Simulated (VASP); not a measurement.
The system is BaTiO3.

```
Ba Ti O
1.0
     2.89594    1.67197    2.37730
    -2.89594    1.67197    2.37730
     0.00000   -3.34394    2.37730
Ba Ti O
1 1 3
Direct
  0.99682 0.99682 0.99682
  0.48338 0.48338 0.48338
  0.50982 0.50982 0.01936
  0.01936 0.50982 0.50982
  0.50982 0.01936 0.50982
```

```yaml
Program: VASP 6.6.1
Task: relaxation of the atoms
Functional: r2SCAN
Potentials_or_basis: VASP PAW PBE potentials, release 64 (Ba_sv, Ti_sv, O)
Cutoff: 520 eV
k_mesh: 8 × 8 × 8
Occupations: fermi-dirac, width 0.02 eV
Spin: no spin polarisation
```

At the start: pressure -7.4 GPa; volume 13.81 Å³/atom.

Question: How do energy, volume and symmetry change on relaxing?

Answer: Over 7 steps the energy falls by 4.9 meV/atom at a fixed cell; space group R3m (No. 160, to 0.1 Å) before and after.

Step by step:
```
step  energy change (eV)  largest force (eV/Å)  pressure (GPa)
   1              0.0000                0.4716           -7.37
   2             -0.0209                0.2092           -5.76
   3             -0.0233                0.0794           -4.97
   4             -0.0241                0.0641           -4.89
   5             -0.0245                0.0443           -4.79
   6             -0.0247                0.0157           -4.83
   7             -0.0247                0.0088           -4.85
```

Final structure:
```cif
data_structure
_symmetry_space_group_name_H-M 'P 1'
_symmetry_Int_Tables_number 1
_cell_length_a 4.1029
_cell_length_b 4.1029
_cell_length_c 4.1029
_cell_angle_alpha 89.794
_cell_angle_beta 89.794
_cell_angle_gamma 89.794
_cell_volume 69.06
loop_
_atom_site_label
_atom_site_type_symbol
_atom_site_fract_x
_atom_site_fract_y
_atom_site_fract_z
_atom_site_occupancy
Ba1 Ba 0.99452 0.99452 0.99452 1
Ti1 Ti 0.47833 0.47833 0.47833 1
O1 O 0.51047 0.51047 0.02541 1
O2 O 0.02541 0.51047 0.51047 1
O3 O 0.51047 0.02541 0.51047 1
```

Caveat: the PAW data sets were made with another functional, which shifts forces and pressure a little.

The r2SCAN relaxation behind this (5 atoms in its input) took 9.3 min of wall time on 2 MPI ranks of AMD EPYC 9R45 (Zen 5). The command was `mpirun -np 2 vasp_std > vasp.out`. The host was shared, so the time is rough.
